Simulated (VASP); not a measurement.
Rh, 1 atom in the cell. It takes space group P6/mmm (No. 191, hexagonal). The conventional cell has a = 2.483 Å, b = 2.483 Å, c = 2.373 Å, α = 90.00°, β = 90.00°, γ = 120.00°. Rh (site symmetry 6/mmm) has 8 Rh at 2.37 to 2.48 Å within 3.1 Å. This isn't the form of Rh at room conditions, which is fcc.

- Program: VASP 6.6.1
- Task: single point
- Functional: PBEsol
- Potentials or basis: VASP PAW PBE potentials, release 64 (Rh_pv)
- Cutoff: 500 eV
- k mesh: 18 × 18 × 16
- Occupations: fermi-dirac, width 0.08 eV
- Spin: no spin polarisation
- Dipole correction: no
- Further INCAR settings: ALGO = Normal; EDIFF = 1e-06; NBANDS = 14

Potentials or basis: VASP PAW PBE potentials, release 64 (Rh_pv).

Command:

```sh
$ cat potpaw_PBE.64/Rh_pv/POTCAR > POTCAR
$ mpirun -np 1 vasp_std > vasp.out
```

Hardware: 1 thread of Intel Xeon 8481C (shared host).

Q: How long does it take, and how much memory?

A: Wall time 41 s on 1 thread of Intel Xeon 8481C, with other jobs on the host, peak memory 0.16 GiB. Counts: scf iterations 10, k points 333.
